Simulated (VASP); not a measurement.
# Zn12CO in VASP: single point with PBE+D3(BJ)

Aim: the single point of Zn12CO with PBE+D3(BJ).

All numbers are computed with VASP 6.6.1; they aren't measurements. Logs are shortened: lines on timing, memory, paths and dates and some standing lists are left out, and cuts for length are marked.

### Step 1. The cell of the first run

The cell holds a slab with vacuum, 14 atoms: a = 5.236 Å, b = 4.804 Å, c = 24.141 Å, α = 90.00°, β = 90.00°, γ = 90.00°.

### Step 2. Single point, PBE+D3(BJ)

Contents of INCAR:

```
PREC = Accurate
ENCUT = 520
EDIFF = 1E-7
ISMEAR = 0
SIGMA = 0.1
LREAL = False
LASPH = True
NELM = 100
ALGO = Normal
ISIF = 2
LWAVE = False
LCHARG = False
LDIPOL = True
IDIPOL = 3
DIPOL = 0.5 0.5 0.318
GGA = PE
IVDW = 12
NBANDS = 90
```

Contents of KPOINTS:

```
regular mesh
0
Gamma
  5 6 1
```

Contents of POSCAR:

```
Zn12CO
1.0
    5.2355063994      0.0000000000      0.0000000000
    0.0000000000      4.8035765005      0.0000000000
    0.0000000000      0.0000000000     24.1411144134
Zn O C
12 1 1
Direct
    0.0000000000      0.7500000000      0.1656924337
    0.5000000000      0.7500000000      0.1656924337
    0.2500000000      0.2500000000      0.1969950590
    0.7500000000      0.2500000000      0.1969950590
    0.2500000000      0.7500000000      0.2596003094
    0.7500000000      0.7500000000      0.2596003094
    0.0000000000      0.2500000000      0.2927454107
    0.5000000000      0.2500000000      0.2927454107
    0.0000000000      0.7500000000      0.3817525344
    0.5000000000      0.7500000000      0.3817525344
    0.2500000000      0.2500000000      0.3890091506
    0.7500000000      0.2500000000      0.3890091506
    0.5000000000      0.4500000000      0.5132784759
    0.5000000000      0.4500000000      0.5609150506
```

Potentials or basis: VASP PAW PBE potentials, release 64 (Zn, O, C).

The run is started by

```sh
cat potpaw_PBE.64/Zn/POTCAR potpaw_PBE.64/O/POTCAR potpaw_PBE.64/C/POTCAR > POTCAR
mpirun -np 1 vasp_std > vasp.out
```

OUTCAR:

```text
PREC = Accurate
   ENCUT = 520
   EDIFF = 1E-7
   ISMEAR = 0
   LREAL = False
   LASPH = True
   NELM = 100
   ISIF = 2
   GGA = PE
   IVDW = 12
 IVDW          = 12

 ion  position               nearest neighbor table
   1  0.000  0.750  0.166-   5 2.62   6 2.62   2 2.62   2 2.62   4 2.84   3 2.84   4 2.84   3 2.84

   2  0.500  0.750  0.166-   5 2.62   6 2.62   1 2.62   1 2.62   4 2.84   3 2.84   4 2.84   3 2.84

   3  0.250  0.250  0.197-   4 2.62   4 2.62   8 2.66   7 2.66   5 2.84   5 2.84   1 2.84   2 2.84
                             1 2.84   2 2.84
   4  0.750  0.250  0.197-   3 2.62   3 2.62   8 2.66   7 2.66   6 2.84   6 2.84   1 2.84   2 2.84
                             1 2.84   2 2.84
   5  0.250  0.750  0.260-   1 2.62   2 2.62   6 2.62   6 2.62   3 2.84   3 2.84   7 2.85   7 2.85
                             8 2.85   8 2.85
   6  0.750  0.750  0.260-   1 2.62   2 2.62   5 2.62   5 2.62   4 2.84   4 2.84   7 2.85   7 2.85
                             8 2.85   8 2.85
   7  0.000  0.250  0.293-   8 2.62   8 2.62   3 2.66   4 2.66  12 2.67  11 2.67   5 2.85   5 2.85
                             6 2.85   6 2.85
   8  0.500  0.250  0.293-   7 2.62   7 2.62   3 2.66   4 2.66  12 2.67  11 2.67   5 2.85   5 2.85
                             6 2.85   6 2.85
   9  0.000  0.750  0.382-  10 2.62  10 2.62  12 2.74  11 2.74  12 2.74  11 2.74
  10  0.500  0.750  0.382-   9 2.62   9 2.62  12 2.74  11 2.74  12 2.74  11 2.74
  11  0.250  0.250  0.389-  12 2.62  12 2.62   7 2.67   8 2.67   9 2.74   9 2.74  10 2.74  10 2.74

  12  0.750  0.250  0.389-  11 2.62  11 2.62   7 2.67   8 2.67   9 2.74   9 2.74  10 2.74  10 2.74

  13  0.500  0.450  0.513-  14 1.15
  14  0.500  0.450  0.561-  13 1.15

  LATTYP: Found a simple orthorhombic cell.
 ALAT       =     4.8035765005
 B/A-ratio  =     1.0899183970
 C/A-ratio  =     5.0256541997

  Lattice vectors:

 A1 = (   0.0000000000,  -4.8035765005,   0.0000000000)
 A2 = (   5.2355063994,   0.0000000000,   0.0000000000)
 A3 = (   0.0000000000,   0.0000000000,  24.1411144134)

Analysis of symmetry for initial positions (statically):
=====================================================================
 Subroutine PRICEL returns:
 Original cell was already a primitive cell.

 Routine SETGRP: Setting up the symmetry group for a
 simple orthorhombic supercell.

 Subroutine GETGRP returns: Found  2 space group operations
 (whereof  2 operations were pure point group operations)
 out of a pool of  8 trial point group operations.

The static configuration has the point symmetry C_1h.

Analysis of symmetry for dynamics (positions and initial velocities):
=====================================================================
 Subroutine PRICEL returns:
 Original cell was already a primitive cell.

 Routine SETGRP: Setting up the symmetry group for a
 simple orthorhombic supercell.

 Subroutine GETGRP returns: Found  2 space group operations
 (whereof  2 operations were pure point group operations)
 out of a pool of  8 trial point group operations.

The dynamic configuration has the point symmetry C_1h.

 Subroutine INISYM returns: Found  2 space group operations
 (whereof  2 operations are pure point group operations),
 and found     1 'primitive' translations

----------------------------------------------------------------------------------------

                                     Primitive cell

  volume of cell :     607.1286

  direct lattice vectors                    reciprocal lattice vectors
     5.235506399  0.000000000  0.000000000     0.191003491  0.000000000  0.000000000
     0.000000000  4.803576501  0.000000000     0.000000000  0.208178219  0.000000000
     0.000000000  0.000000000 24.141114413     0.000000000  0.000000000  0.041423108

  length of vectors
     5.235506399  4.803576501 24.141114413     0.191003491  0.208178219  0.041423108

  position of ions in fractional coordinates (direct lattice)
     0.000000000  0.750000000  0.165692434
     0.500000000  0.750000000  0.165692434
     0.250000000  0.250000000  0.196995059
     0.750000000  0.250000000  0.196995059
     0.250000000  0.750000000  0.259600309
     0.750000000  0.750000000  0.259600309
     0.000000000  0.250000000  0.292745411
     0.500000000  0.250000000  0.292745411
     0.000000000  0.750000000  0.381752534
     0.500000000  0.750000000  0.381752534
     0.250000000  0.250000000  0.389009151
     0.750000000  0.250000000  0.389009151
     0.500000000  0.450000000  0.513278476
     0.500000000  0.450000000  0.560915051

  ion indices of the primitive-cell ions
   primitive index   ion index
                 1           1
                 2           2
                 3           3
                 4           4
                 5           5
                 6           6
                 7           7
                 8           8
                 9           9
                10          10
                11          11
                12          12
                13          13
                14          14

----------------------------------------------------------------------------------------

 KPOINTS: regular mesh

Automatic generation of k-mesh.
 Grid dimensions read from file:
 generate k-points for:    5    6    1

 Generating k-lattice:

  Cartesian coordinates                     Fractional coordinates (reciprocal lattice)
     0.038200698  0.000000000  0.000000000     0.200000000  0.000000000  0.000000000
     0.000000000  0.034696370  0.000000000     0.000000000  0.166666667  0.000000000
     0.000000000  0.000000000  0.041423108     0.000000000  0.000000000  1.000000000

  Length of vectors
     0.038200698  0.034696370  0.041423108

  Shift w.r.t. Gamma in fractional coordinates (k-lattice)
     0.000000000  0.000000000  0.000000000

 Subroutine IBZKPT returns following result:
 ===========================================

 Found     12 irreducible k-points:

 Following reciprocal coordinates:
            Coordinates               Weight
  0.000000  0.000000  0.000000      1.000000
  0.200000  0.000000  0.000000      2.000000
  0.400000  0.000000  0.000000      2.000000
  0.000000  0.166667  0.000000      2.000000
  0.200000  0.166667  0.000000      4.000000
  0.400000  0.166667  0.000000      4.000000
  0.000000  0.333333  0.000000      2.000000
  0.200000  0.333333  0.000000      4.000000
  0.400000  0.333333  0.000000      4.000000
  0.000000  0.500000  0.000000      1.000000
  0.200000  0.500000  0.000000      2.000000
  0.400000  0.500000  0.000000      2.000000
   k-points           NKPTS =     12   k-points in BZ     NKDIM =     12   number of bands    NBANDS=     90
   number of dos      NEDOS =    301   number of ions     NIONS =     14
   total plane-waves  NPLWV = 259200
   dimension x,y,z NGX =    40 NGY =   36 NGZ =  180
   dimension x,y,z NGXF=    80 NGYF=   72 NGZF=  360
   ions per type =              12   1   1
   NGX,Y,Z   is equivalent  to a cutoff of  12.70, 12.46, 12.40 a.u.
   NGXF,Y,Z  is equivalent  to a cutoff of  25.40, 24.92, 24.79 a.u.
 SYSTEM =  unknown system
   PREC   = accura    normal or accurate (medium, high low for compatibility)
   ISTART =      0    job   : 0-new  1-cont  2-samecut
   ICHARG =      2    charge: 1-file 2-atom 10-const
   ISPIN  =      1    spin polarized calculation?
   LNONCOLLINEAR =      F non collinear calculations
   LSORBIT =      F    spin-orbit coupling
   LASPH  =      T    aspherical Exc in radial PAW
   ENCUT  =  520.0 eV  38.22 Ry    6.18 a.u.   9.73  8.93 44.89*2*pi/ulx,y,z
   NELM   =    100;   NELMIN=  2; NELMDL= -5     # of ELM steps
   EDIFF  = 0.1E-06   stopping-criterion for ELM
   LREAL  =      F    real-space projection
   EDIFFG = 0.1E-05   stopping-criterion for IOM
   NSW    =      0    number of steps for IOM
   IBRION =     -1    ionic relax: 0-MD 1-quasi-New 2-CG
   NFREE  =      0    steps in history (QN), initial steepest desc. (CG)
   ISIF   =      2    stress and relaxation
   ISYM   =      2    0-nonsym 1-usesym 2-fastsym
   POTIM  = 0.5000    time-step for ionic-motion
   TEBEG  =    0.0;   TEEND  =   0.0 temperature during run
   PSTRESS=    0.0 pullay stress
   NELECT =     154.0000    total number of electrons
   NUPDOWN=      -1.0000    fix difference up-down
   EMIN   =  10.00;   EMAX   =-10.00  energy-range for DOS
   EFERMI =   0.00;   METHOD = LEGACY
   ISMEAR =     0;   SIGMA  =   0.10  broadening in eV -4-tet -1-fermi 0-gaus
   EFERMI_NEDOS =   21; number of points for ismear=-14 and -15
   IALGO  =     38    algorithm
   IMIX   =      4    mixing-type and parameters
     AMIX     =   0.40;   BMIX     =  1.00
     AMIX_MAG =   1.60;   BMIX_MAG =  1.00
  volume/ion in A,a.u.               =      43.37       292.65
  Fermi-wavevector in a.u.,A,eV,Ry     =   1.036306  1.958335 14.611717  1.073931
  Thomas-Fermi vector in A             =   2.170691
   LORBIT       =      0    0 simple, 1 ext, 2 COOP (PROOUT), +10 PAW based schemes
   GGA     = PE    functional components
   LHFCALC =     F    Hartree Fock is set to
   AEXX    =    0.0000 exact exchange contribution
   IVDW    =    12    specifies the selected vdW correction
   LEPSILON=     F    determine dielectric tensor
   LRPA    =     F    only Hartree local field effects (RPA)
 non-spin polarized calculation
 Gauss-broadening in eV      SIGMA  =   0.10
  energy-cutoff  :      520.00
  volume of cell :      607.13
 maximum number of plane-waves:     16377
 NGX is ok and might be reduce to    40

 dipolmoment           0.000000      0.000000      0.016881 electrons x Angstroem

 number of electron     154.0000090 magnetization

 dipolmoment           0.000000      0.000000     -0.003869 electrons x Angstroem

 Free energy of the ion-electron system (eV)
  ---------------------------------------------------
  ext. energy  EPLUGINS =         0.00000000
  ---------------------------------------------------
  free energy    TOTEN  =       -25.95223857 eV

  energy without entropy =      -25.93355107  energy(sigma->0) =      -25.94289482

 E-fermi :  -1.7297     XC(G=0):  -4.7498

 val. band max:       -1.8246488538   @ k =   0.2000   0.1667   0.0000
 cond. band min:      -1.7069145044   @ k =   0.4000   0.3333   0.0000
 fundamental gap:      0.1177343494
 Fermi energy:        -1.7296592499

 k-point     1 :       0.0000    0.0000    0.0000
  band No.  band energies     occupation
      1     -27.0195      2.00000
      2     -11.9963      2.00000
      3     -11.3195      2.00000
      4     -10.2383      2.00000
      5      -9.9390      2.00000
      6      -9.8106      2.00000
[... 81 lines left out ...]
     88       1.8160      0.00000
     89       2.0751      0.00000

 k-point     2 :       0.2000    0.0000    0.0000
  band No.  band energies     occupation
      1     -27.0193      2.00000
      2     -11.9934      2.00000
      3     -11.0966      2.00000
      4     -10.0589      2.00000
      5      -9.8351      2.00000
      6      -9.7431      2.00000
[... 909 lines left out ...]
     88       2.0349      0.00000
     89       2.2448      0.00000

 k-point    12 :       0.4000    0.5000    0.0000
  band No.  band energies     occupation
      1     -27.0183      2.00000
      2     -11.9805      2.00000
      3      -9.7532      2.00000
      4      -9.6790      2.00000
      5      -9.6567      2.00000
      6      -9.6288      2.00000
[... 81 lines left out ...]
     88       3.0677      0.00000
     89       3.6076      0.00000
 [bands above 89 left out]

------------------------ aborting loop because EDIFF is reached ----------------------------------------

 vacuum level on the upper side and lower side of the slab       (xc-potential included)        -0.020         0.007

 Edisp (eV)   -3.46292

 E8    (eV) :    -1.4978

  FORCE on cell =-STRESS in cart. coord.  units (eV):
  Direction    XX          YY          ZZ          XY          YZ          ZX
  --------------------------------------------------------------------------------------
  -------------------------------------------------------------------------------------
  Total      -5.46731   -10.36542     0.49674     0.00000     0.02172     0.00000
  in kB     -14.42791   -27.35375     1.31088     0.00000     0.05732     0.00000
  external pressure =      -13.49 kB  Pullay stress =        0.00 kB

 VOLUME and BASIS-vectors are now :
 -----------------------------------------------------------------------------
  energy-cutoff  :      520.00
  volume of cell :      607.13
      direct lattice vectors                 reciprocal lattice vectors
     5.235506399  0.000000000  0.000000000     0.191003491  0.000000000  0.000000000
     0.000000000  4.803576501  0.000000000     0.000000000  0.208178219  0.000000000
     0.000000000  0.000000000 24.141114413     0.000000000  0.000000000  0.041423108

 POSITION                                       TOTAL-FORCE (eV/Angst)
 -----------------------------------------------------------------------------------
      0.00000      3.60268      4.00000         0.000000      0.012671     -0.071579
      2.61775      3.60268      4.00000         0.000000      0.002953     -0.072256
      1.30888      1.20089      4.75568         0.004890     -0.004958     -0.607834
      3.92663      1.20089      4.75568        -0.004890     -0.004958     -0.607834
      1.30888      3.60268      6.26704        -0.003316      0.002845      0.981944
      3.92663      3.60268      6.26704         0.003316      0.002845      0.981944
      0.00000      1.20089      7.06720         0.000000     -0.011117     -0.144566
      2.61775      1.20089      7.06720         0.000000     -0.002907     -0.117143
      0.00000      3.60268      9.21593         0.000000     -0.001818     -0.142752
      2.61775      3.60268      9.21593         0.000000      0.026701     -0.181955
      1.30888      1.20089      9.39111        -0.032710     -0.020269     -0.068622
      3.92663      1.20089      9.39111         0.032710     -0.020269     -0.068622
      2.61775      2.16161     12.39111         0.000000      0.021763      0.772778
      2.61775      2.16161     13.54111         0.000000     -0.003484     -0.653503
 -----------------------------------------------------------------------------------
    total drift:                               -0.000000      0.000293     -0.007539

  FREE ENERGIE OF THE ION-ELECTRON SYSTEM (eV)
  ---------------------------------------------------
  free  energy   TOTEN  =       -29.4151615167 eV

  energy  without entropy=      -29.3964740152  energy(sigma->0) =      -29.40581777

 vacuum level on the upper side and lower side of the slab         2.471         2.498
```

Run time: 22 min. Hardware: 1 thread of Intel Xeon (Emerald Rapids), shared host; peak memory 0.84 GiB.

What came out:

```yaml
Free_energy: -29.4152 eV
Largest_force: 0.982 eV/Å
Band_gap_on_the_k_mesh: zero (bands 77 and 78 overlap by 0.79 eV)
Dispersion_energy_per_atom: -0.247 eV
```

Forces in eV/Å, atoms in the order of the input:
```
Zn   0.000  0.013 -0.072
Zn   0.000  0.003 -0.072
Zn   0.005 -0.005 -0.608
Zn  -0.005 -0.005 -0.608
Zn  -0.003  0.003  0.982
Zn   0.003  0.003  0.982
Zn   0.000 -0.011 -0.145
Zn   0.000 -0.003 -0.117
Zn   0.000 -0.002 -0.143
Zn   0.000  0.027 -0.182
Zn  -0.033 -0.020 -0.069
Zn   0.033 -0.020 -0.069
O    0.000  0.022  0.773
C    0.000 -0.003 -0.654
```

Levels at points of the mesh, in eV from the Fermi level:
```tsv
k point	band 74	band 75	band 76	band 77	band 78	band 79	band 80	band 81
(0.00, 0.00, 0.00)	-1.82	-1.76	-0.94	-0.48	0.16	0.85	1.14	1.52
(0.00, 0.50, 0.00)	-1.70	-1.64	-1.03	-0.79	-0.22	-0.16	0.77	0.81
```

The gap in the log of VASP goes by the Fermi energy; the results here count the filled bands.